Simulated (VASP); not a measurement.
# MgF2 (P4_2/mnm) in VASP: further runs

MgF2 is run at these levels: r2SCAN; tasks: single point, relaxation of shape and atoms at fixed volume.

Program: VASP 6.6.1. These are calculated values, not measurements. Logs are shortened: lines on timing, memory, paths and dates and some standing lists are left out, and cuts for length are marked.

### Step 1. The cell of the first run

Symmetry: P4_2/mnm, No. 136, tetragonal system. The conventional cell has a = 4.572 Å, b = 4.572 Å, c = 3.019 Å, α = 90.00°, β = 90.00°, γ = 90.00°. Mg (site symmetry mmm) has 6 F at 1.96 to 1.98 Å within 2.6 Å. F (site symmetry m2m) has 3 Mg at 1.96 to 1.98 Å and 1 F at 2.55 Å within 2.6 Å.

### Step 2. Single point, r2SCAN (10.52 Å³/atom)

The input, POSCAR:

```
MgF2
1.0
    4.5720573707      0.0000000000      0.0000000000
    0.0000000000      4.5720573707      0.0000000000
    0.0000000000      0.0000000000      3.0194723477
Mg F
2 4
Direct
    0.0000000000      0.0000000000      0.0000000000
    0.5000000000      0.5000000000      0.5000000000
    0.3024310641      0.3024310641      0.0000000000
    0.1975689359      0.8024310641      0.5000000000
    0.6975689359      0.6975689359      0.0000000000
    0.8024310641      0.1975689359      0.5000000000
```

The input, INCAR.step1:

```
SYSTEM = MgF2
PREC     = Accurate       ! precision mode
ENCUT    = 920            ! plane-wave cutoff, eV
ISMEAR   = 0              ! smearing method
SIGMA    = 0.02           ! smearing width, eV
LREAL    = .False.        ! projectors in reciprocal space
LASPH    = .True.         ! aspherical terms in the spheres
NELM     = 120            ! most SCF steps
NBANDS   = 33             ! bands
GGA      = PE             ! functional
ALGO     = Normal         ! electronic algorithm
EDIFF    = 1E-5           ! SCF threshold, eV
LWAVE    = .True.         ! write WAVECAR
LCHARG   = .False.        ! write CHGCAR
GGA_COMPAT= .False.
```

The input, INCAR.step2:

```
SYSTEM = MgF2
PREC     = Accurate       ! precision mode
ENCUT    = 920            ! plane-wave cutoff, eV
EDIFF    = 1E-6           ! SCF threshold, eV
ISMEAR   = 0              ! smearing method
SIGMA    = 0.02           ! smearing width, eV
LREAL    = .False.        ! projectors in reciprocal space
LASPH    = .True.         ! aspherical terms in the spheres
NELM     = 120            ! most SCF steps
ALGO     = Normal         ! electronic algorithm
ISIF     = 2              ! what is computed and relaxed
LWAVE    = .False.        ! write WAVECAR
LCHARG   = .False.        ! write CHGCAR
METAGGA  = R2SCAN         ! meta-GGA
LMIXTAU  = .True.       
NBANDS   = 33             ! bands
ISTART   = 1            
GGA_COMPAT= .False.
```

The input, KPOINTS:

```
regular mesh
0
Gamma
  6 6 8
  0 0 0
```

Potentials or basis: VASP PAW PBE potentials, release 64 (Mg_sv, F).

On the command line:

```bash
cat potpaw_PBE.64/Mg_sv/POTCAR potpaw_PBE.64/F/POTCAR > POTCAR
cp INCAR.step1 INCAR
mpirun -np 1 vasp_std > vasp.out
cp INCAR.step2 INCAR
mpirun -np 1 vasp_std > vasp.out
```

OUTCAR:

```text
SYSTEM = MgF2
   PREC = Accurate
   ENCUT = 920
   EDIFF = 1E-6
   ISMEAR = 0
   LREAL = .False.
   LASPH = .True.
   NELM = 120
   ISIF = 2
   METAGGA = R2SCAN
   ISTART = 1

 ion  position               nearest neighbor table
   1  0.000  0.000  0.000-   3 1.96   5 1.96   4 1.98   6 1.98   4 1.98   6 1.98
   2  0.500  0.500  0.500-   4 1.96   6 1.96   5 1.98   3 1.98   3 1.98   5 1.98
   3  0.302  0.302  0.000-   1 1.96   2 1.98   2 1.98
   4  0.198  0.802  0.500-   2 1.96   1 1.98   1 1.98
   5  0.698  0.698  0.000-   1 1.96   2 1.98   2 1.98
   6  0.802  0.198  0.500-   2 1.96   1 1.98   1 1.98

  LATTYP: Found a simple tetragonal cell.
 ALAT       =     4.5720573707
 C/A-ratio  =     0.6604187356

  Lattice vectors:

 A1 = (   4.5720573707,   0.0000000000,   0.0000000000)
 A2 = (   0.0000000000,   4.5720573707,   0.0000000000)
 A3 = (   0.0000000000,   0.0000000000,   3.0194723477)

Analysis of symmetry for initial positions (statically):
=====================================================================
 Subroutine PRICEL returns:
 Original cell was already a primitive cell.

 Routine SETGRP: Setting up the symmetry group for a
 simple tetragonal supercell.

 Subroutine GETGRP returns: Found 16 space group operations
 (whereof  8 operations were pure point group operations)
 out of a pool of 16 trial point group operations.

The static configuration has the point symmetry D_2h.
 The point group associated with its full space group is D_4h.

Analysis of symmetry for dynamics (positions and initial velocities):
=====================================================================
 Subroutine PRICEL returns:
 Original cell was already a primitive cell.

 Routine SETGRP: Setting up the symmetry group for a
 simple tetragonal supercell.

 Subroutine GETGRP returns: Found 16 space group operations
 (whereof  8 operations were pure point group operations)
 out of a pool of 16 trial point group operations.

The dynamic configuration has the point symmetry D_2h.
 The point group associated with its full space group is D_4h.

 Subroutine INISYM returns: Found 16 space group operations
 (whereof  8 operations are pure point group operations),
 and found     1 'primitive' translations

----------------------------------------------------------------------------------------

                                     Primitive cell

  volume of cell :      63.1182

  direct lattice vectors                    reciprocal lattice vectors
     4.572057371  0.000000000  0.000000000     0.218719915  0.000000000  0.000000000
     0.000000000  4.572057371  0.000000000     0.000000000  0.218719915  0.000000000
     0.000000000  0.000000000  3.019472348     0.000000000  0.000000000  0.331183692

  length of vectors
     4.572057371  4.572057371  3.019472348     0.218719915  0.218719915  0.331183692

  position of ions in fractional coordinates (direct lattice)
     0.000000000  0.000000000  0.000000000
     0.500000000  0.500000000  0.500000000
     0.302431064  0.302431064  0.000000000
     0.197568936  0.802431064  0.500000000
     0.697568936  0.697568936  0.000000000
     0.802431064  0.197568936  0.500000000

  ion indices of the primitive-cell ions
   primitive index   ion index
                 1           1
                 2           2
                 3           3
                 4           4
                 5           5
                 6           6

----------------------------------------------------------------------------------------

 KPOINTS: regular mesh

Automatic generation of k-mesh.
 Grid dimensions read from file:
 generate k-points for:    6    6    8

 Generating k-lattice:

  Cartesian coordinates                     Fractional coordinates (reciprocal lattice)
     0.036453319  0.000000000  0.000000000     0.166666667  0.000000000  0.000000000
     0.000000000  0.036453319  0.000000000     0.000000000  0.166666667  0.000000000
     0.000000000  0.000000000  0.041397961     0.000000000  0.000000000  0.125000000

  Length of vectors
     0.036453319  0.036453319  0.041397961

  Shift w.r.t. Gamma in fractional coordinates (k-lattice)
     0.000000000  0.000000000  0.000000000

 Subroutine IBZKPT returns following result:
 ===========================================

 Found     50 irreducible k-points:

 Following reciprocal coordinates:
            Coordinates               Weight
  0.000000  0.000000  0.000000      1.000000
  0.166667  0.000000  0.000000      4.000000
  0.333333  0.000000  0.000000      4.000000
  0.500000  0.000000  0.000000      2.000000
  0.166667  0.166667  0.000000      4.000000
  0.333333  0.166667  0.000000      8.000000
[... 16 lines left out ...]
  0.333333  0.000000  0.250000      8.000000
  0.500000  0.000000  0.250000      4.000000
 [... further k-points ...]
   k-points           NKPTS =     50   k-points in BZ     NKDIM =     50   number of bands    NBANDS=     33
   number of dos      NEDOS =    301   number of ions     NIONS =      6
   total plane-waves  NPLWV =  69120
   dimension x,y,z NGX =    48 NGY =   48 NGZ =   30
   dimension x,y,z NGXF=    96 NGYF=   96 NGZF=   60
   ions per type =               2   4
   NGX,Y,Z   is equivalent  to a cutoff of  17.45, 17.45, 16.52 a.u.
   NGXF,Y,Z  is equivalent  to a cutoff of  34.91, 34.91, 33.03 a.u.
 SYSTEM =  MgF2
   PREC   = accura    normal or accurate (medium, high low for compatibility)
   ISTART =      1    job   : 0-new  1-cont  2-samecut
   ICHARG =      0    charge: 1-file 2-atom 10-const
   ISPIN  =      1    spin polarized calculation?
   LNONCOLLINEAR =      F non collinear calculations
   LSORBIT =      F    spin-orbit coupling
   LASPH  =      T    aspherical Exc in radial PAW
   ENCUT  =  920.0 eV  67.62 Ry    8.22 a.u.  11.31 11.31  7.47*2*pi/ulx,y,z
   NELM   =    120;   NELMIN=  2; NELMDL=  0     # of ELM steps
   EDIFF  = 0.1E-05   stopping-criterion for ELM
   LREAL  =      F    real-space projection
   EDIFFG = 0.1E-04   stopping-criterion for IOM
   NSW    =      0    number of steps for IOM
   IBRION =     -1    ionic relax: 0-MD 1-quasi-New 2-CG
   NFREE  =      0    steps in history (QN), initial steepest desc. (CG)
   ISIF   =      2    stress and relaxation
   ISYM   =      2    0-nonsym 1-usesym 2-fastsym
   POTIM  = 0.5000    time-step for ionic-motion
   TEBEG  =    0.0;   TEEND  =   0.0 temperature during run
   PSTRESS=    0.0 pullay stress
   NELECT =      48.0000    total number of electrons
   NUPDOWN=      -1.0000    fix difference up-down
   EMIN   =  10.00;   EMAX   =-10.00  energy-range for DOS
   EFERMI =   0.00;   METHOD = LEGACY
   ISMEAR =     0;   SIGMA  =   0.02  broadening in eV -4-tet -1-fermi 0-gaus
   EFERMI_NEDOS =   21; number of points for ismear=-14 and -15
   IALGO  =     38    algorithm
   IMIX   =      4    mixing-type and parameters
     AMIX     =   0.40;   BMIX     =  1.00
     AMIX_MAG =   1.60;   BMIX_MAG =  1.00
  volume/ion in A,a.u.               =      10.52        70.99
  Fermi-wavevector in a.u.,A,eV,Ry     =   1.494298  2.823813 30.380795  2.232925
  Thomas-Fermi vector in A             =   2.606588
   LORBIT       =      0    0 simple, 1 ext, 2 COOP (PROOUT), +10 PAW based schemes
   METAGGA = R2SCAN    functional components
   LHFCALC =     F    Hartree Fock is set to
   AEXX    =    0.0000 exact exchange contribution
   IVDW    =     0    specifies the selected vdW correction
   LEPSILON=     F    determine dielectric tensor
   LRPA    =     F    only Hartree local field effects (RPA)
 non-spin polarized calculation
 Gauss-broadening in eV      SIGMA  =   0.02
  energy-cutoff  :      920.00
  volume of cell :       63.12
 maximum number of plane-waves:      4039
 NGX is ok and might be reduce to    48

 number of electron      48.0000024 magnetization

 Free energy of the ion-electron system (eV)
  ---------------------------------------------------
  ext. energy  EPLUGINS =         0.00000000
  ---------------------------------------------------
  free energy    TOTEN  =       -43.80491342 eV

  energy without entropy =      -43.80491342  energy(sigma->0) =      -43.80491342

 E-fermi :  -1.6739     XC(G=0): -10.6829

 val. band max:       -1.8192303995   @ k =   0.0000   0.0000   0.0000
 cond. band min:       6.4676121947   @ k =   0.0000   0.0000   0.0000
 fundamental gap:      8.2868425943
 Fermi energy:        -1.6738614740

 k-point     1 :       0.0000    0.0000    0.0000
  band No.  band energies     occupation
      1     -74.9508      2.00000
      2     -74.9497      2.00000
      3     -40.1001      2.00000
      4     -40.1001      2.00000
      5     -40.0672      2.00000
      6     -40.0672      2.00000
[... 25 lines left out ...]
     32      18.5473      0.00000
     33      18.5473      0.00000

 k-point     2 :       0.1667    0.0000    0.0000
  band No.  band energies     occupation
      1     -74.9507      2.00000
      2     -74.9497      2.00000
      3     -40.0992      2.00000
      4     -40.0991      2.00000
      5     -40.0682      2.00000
      6     -40.0682      2.00000
[... 25 lines left out ...]
     32      18.2417      0.00000
     33      18.6042      0.00000

 k-point     3 :       0.3333    0.0000    0.0000
  band No.  band energies     occupation
      1     -74.9504      2.00000
      2     -74.9499      2.00000
      3     -40.0970      2.00000
      4     -40.0969      2.00000
      5     -40.0706      2.00000
      6     -40.0704      2.00000
[... 25 lines left out ...]
     32      17.7911      0.00000
     33      18.2919      0.00000

 k-point     4 :       0.5000    0.0000    0.0000
  band No.  band energies     occupation
      1     -74.9502      2.00000
      2     -74.9502      2.00000
      3     -40.0957      2.00000
      4     -40.0957      2.00000
      5     -40.0718      2.00000
      6     -40.0718      2.00000
[... 673 lines left out ...]
     32      17.1430      0.00000
     33      17.8104      0.00000

 k-point    23 :       0.3333    0.0000    0.2500
  band No.  band energies     occupation
      1     -74.9491      2.00000
      2     -74.9487      2.00000
      3     -40.0929      2.00000
      4     -40.0901      2.00000
      5     -40.0892      2.00000
      6     -40.0874      2.00000
[... 25 lines left out ...]
     32      16.4369      0.00000
     33      17.0650      0.00000

 k-point    24 :       0.5000    0.0000    0.2500
  band No.  band energies     occupation
      1     -74.9489      2.00000
      2     -74.9489      2.00000
      3     -40.0918      2.00000
      4     -40.0918      2.00000
      5     -40.0879      2.00000
      6     -40.0879      2.00000
[... 25 lines left out ...]
     32      16.0593      0.00000
     33      17.4473      0.00000

 [... further k-points ...]

------------------------ aborting loop because EDIFF is reached ----------------------------------------

  FORCE on cell =-STRESS in cart. coord.  units (eV):
  Direction    XX          YY          ZZ          XY          YZ          ZX
  --------------------------------------------------------------------------------------
  -------------------------------------------------------------------------------------
  Total        1.4724472      1.4724472      1.6155748      0.0000000      0.0000000      0.0000000
  in kB       37.3762666     37.3762666     41.0093837      0.0000000      0.0000000      0.0000000
  external PRESSURE =      38.5873056 kB  Pullay stress =       0.0000000 kB

 VOLUME and BASIS-vectors are now :
 -----------------------------------------------------------------------------
  energy-cutoff  :      920.00
  volume of cell :       63.12
      direct lattice vectors                 reciprocal lattice vectors
     4.572057371  0.000000000  0.000000000     0.218719915  0.000000000  0.000000000
     0.000000000  4.572057371  0.000000000     0.000000000  0.218719915  0.000000000
     0.000000000  0.000000000  3.019472348     0.000000000  0.000000000  0.331183692

 POSITION                                       TOTAL-FORCE (eV/Angst)
 -----------------------------------------------------------------------------------
      0.00000      0.00000      0.00000         0.000000      0.000000     -0.000000
      2.28603      2.28603      1.50974         0.000000      0.000000     -0.000000
      1.38273      1.38273      0.00000        -0.003268     -0.003268      0.000000
      0.90330      3.66876      1.50974         0.003268     -0.003268      0.000000
      3.18933      3.18933      0.00000         0.003268      0.003268     -0.000000
      3.66876      0.90330      1.50974        -0.003268      0.003268     -0.000000
 -----------------------------------------------------------------------------------
    total drift:                               -0.000000     -0.000000     -0.000000

  FREE ENERGIE OF THE ION-ELECTRON SYSTEM (eV)
  ---------------------------------------------------
  free  energy   TOTEN  =       -43.8049134249 eV

  energy  without entropy=      -43.8049134249  energy(sigma->0) =      -43.80491342
```

Run time: 7.3 min. Hardware: 1 thread of Intel Xeon Platinum 8488C (Sapphire Rapids), shared host; peak memory 0.39 GiB.

What came out:

* Free energy: -43.8049 eV
* Pressure: 3.9 GPa
* Largest force: 0.005 eV/Å
* Band gap on the k mesh: 8.29 eV

Forces on the atoms (eV/Å):
```
Mg   0.000  0.000  0.000
Mg   0.000  0.000  0.000
F   -0.003 -0.003  0.000
F    0.003 -0.003  0.000
F    0.003  0.003  0.000
F   -0.003  0.003  0.000
```

Levels at points of the mesh, in eV from the valence-band top:
| k point | band 22 | band 23 | band 24 | band 25 | band 26 | band 27 |
| --- | --- | --- | --- | --- | --- | --- |
| (0.00, 0.00, 0.00) | -0.33 | -0.33 | 0.00 | 8.29 | 13.52 | 13.52 |
| (0.50, 0.00, 0.00) | -1.00 | -0.39 | -0.39 | 10.76 | 10.76 | 14.83 |
| (0.50, 0.50, 0.00) | -0.98 | -0.83 | -0.83 | 12.48 | 12.48 | 12.73 |
| (0.00, 0.00, 0.50) | -1.23 | -0.90 | -0.90 | 13.17 | 13.17 | 16.32 |
| (0.50, 0.00, 0.50) | -0.76 | -0.71 | -0.71 | 14.06 | 14.06 | 14.93 |
| (0.50, 0.50, 0.50) | -0.65 | -0.49 | -0.49 | 14.48 | 14.48 | 14.98 |

Caveat: the cell stands under pressure; the PAW data sets were made with another functional, which shifts forces and pressure a little. A k mesh can miss the band edges.

(Part 1 of 2 ends here.)
